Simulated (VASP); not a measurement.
System: SnSO, a slab with vacuum.

```
Sn O S
1.0
     3.42727    0.00000    0.00000
    -1.71363    2.96810    0.00000
     0.00000    0.00000   29.11079
Sn O S
1 1 1
Direct
  0.00000 0.00000 0.31604
  0.33333 0.66667 0.34767
  0.66667 0.33333 0.26378
```

Base run:

* Program: VASP 6.6.1
* Functional: r2SCAN
* Potentials or basis: VASP PAW PBE potentials, release 64 (Sn_d, O, S)
* Cutoff: 520 eV
* k mesh: 12 × 12 × 1
* Occupations: gaussian, width 0.01 eV
* Spin: no spin polarisation

Its results: band gap on the k mesh 1.25 eV; largest force 0.093 eV/Å.

The run is repeated on the same cell with these changes: functional from r2SCAN to PBE; occupations from gaussian, width 0.01 eV to fermi-dirac, width 0.02 eV. What comes out?

Band gap on the k mesh 0.88 eV; largest force 0.427 eV/Å.

Caveats: spin-orbit coupling is left out, which moves the levels of the heavy elements; the PAW data sets were made with another functional, which shifts forces and pressure a little (at least some runs).

A k mesh can miss the band edges.

Wall-clock times with 3 atoms in the input: PBE single point, 3.4 min; r2SCAN single point, 13 min. They ran on one MPI rank of Intel Xeon Platinum 8259CL (Skylake/Cascade Lake). Launch command: `mpirun -np 1 vasp_std > vasp.out`. This isn't a like-for-like benchmark. The hosts were shared, so the times are rough.
